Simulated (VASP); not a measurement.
Input of a VASP 6.6.1 run:

The input INCAR:

```
PREC     = Accurate       # precision mode
ENCUT    = 400            # plane-wave cutoff, eV
EDIFF    = 1E-6           # SCF threshold, eV
ISMEAR   = 0              # smearing method
SIGMA    = 0.05           # smearing width, eV
LREAL    = False          # projectors in reciprocal space
LASPH    = True           # aspherical terms in the spheres
NELM     = 120            # most SCF steps
ALGO     = Normal         # electronic algorithm
ISIF     = 2              # what is computed and relaxed
LWAVE    = False          # write WAVECAR
LCHARG   = True           # write CHGCAR
LDIPOL   = True         
IDIPOL   = 3            
DIPOL    = 0.5 0.5 0.287
GGA      = PE             # functional
IVDW     = 12             # dispersion correction
LELF     = True           # ELF
LVHAR    = True         
LVACPOTAV= True         
NBANDS   = 16             # bands
GGA_COMPAT= False        
NELMDL   = -8
```

File KPOINTS:

```
Automatic mesh
0
Gamma
  7 7 1
```

File POSCAR:

```
Si
1.0
    3.8333442603      0.0000000000      0.0000000000
    0.0000000000      3.8333442603      0.0000000000
    0.0000000000      0.0000000000     21.1034818054
Si
4
Direct
    0.0000000000      0.5000000000      0.1895421825
    0.0000000000      0.0000000000      0.2537634268
    0.5000000000      0.0000000000      0.3207061911
    0.5000000000      0.5000000000      0.3839879068
```

Potentials or basis: VASP PAW PBE potentials, release 64 (Si).

Launch:

```sh
$ cat potpaw_PBE.64/Si/POTCAR > POTCAR
$ mpirun -np 1 vasp_std > vasp.out
```

**Question.** Predict the band gap on the k mesh.

**Answer.** Zero (bands 8 and 9 overlap by 0.65 eV).

**Question.** Predict the largest force.

**Answer.** 0.105 eV/Å.

**Question.** Estimate the dispersion energy per atom.

**Answer.** -0.230 eV.

Forces in eV/Å, atoms in the order of the input:
```
Si   0.000  0.000  0.105
Si   0.000  0.000 -0.036
Si   0.000  0.000 -0.083
Si   0.000  0.000  0.015
```

The PBE+D3(BJ) single point behind this (4 atoms in its input) took 2.5 min of wall time on one MPI rank of Intel Xeon (Emerald Rapids). The host was shared with other jobs.
